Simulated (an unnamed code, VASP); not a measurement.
## Two plane-wave programs on Mo

File INCAR:

```
ALGO = Normal
EDIFF = 1E-6
ENCUT = 520
GGA = PS
ISIF = 2
ISMEAR = 0
LASPH = T
LCHARG = F
LREAL = F
LWAVE = F
NBANDS = 13
NELM = 80
PREC = Accurate
SIGMA = 0.15
```

KPOINTS

```
k-points
0
Gamma
  18 18 18
```

Contents of POSCAR:

```
Mo
1.0
    2.8722859171      0.0000000000      0.0000000000
   -1.4361429585      2.4874725711      0.0000000000
    0.0000000000      0.0000000000      2.4913011825
Mo
1
Direct
    0.0000000000      0.0000000000      0.5000000000
```

Input for the unnamed code:

```yaml
crystal:
  lattice:
    - [2.8722859171, 0.0, 0.0]
    - [-1.4361429585, 2.4874725711, 0.0]
    - [0.0, 0.0, 2.4913011825]
  atoms:
    - { symbol: Mo, position: [0.0, 0.0, 0.5] }
basis:
  ecutwfc: 420
kpoints:
  mp_grid: { grid: [18, 18, 18] }
hamiltonian:
  xc: pbesol
scf:
  occupations: { method: gaussian, width: 0.15 }
output:
  forces: true
  stress: true
  eigenvalues: true
```

Change from the starting cell: strain +0.050 along x and y, -0.025 along z, atoms carried along.

Alike in both runs: task single point; functional PBEsol; k mesh 18 × 18 × 18; occupations gaussian, width 0.15 eV; no spin polarisation.

|  | VASP | unnamed code |
| --- | --- | --- |
| version | VASP 6.6.1 | unnamed code |
| potentials or method | VASP PAW PBE potentials, release 64 (Mo_sv) | scalar-relativistic, plane waves, PAW |
| plane-wave cutoff (eV) | 520 | 420 |
| valence electrons in the cell | 14 | 14 |

```tsv
	VASP	unnamed code	unnamed code less VASP
gap on the k mesh at the Fermi level (eV)	none	none	-
pressure (GPa)	-15.7	-16.1	-0.40
traceless stress, the component that is largest in VASP (GPa)	5.60	5.31	-0.296
```

VASP's potentials were made for PBE, not for PBEsol. A gap of «none» marks a metal or a gap that the smearing closes. With one functional, cell and mesh, what is left measures potentials, basis and numerics.

Run times:

- unnamed code: 5 s of wall time on 1 thread of an Arm Neoverse V1, started by `dft run input.yaml --threads 1 --pin off --max-ram 2560MiB --backend cpu --events-out ev --progress --plain --runs-dir out`.

Each time is that of a single run on a shared host, so it is rough. A time includes anything else that the run computed. The unnamed code was a development build.
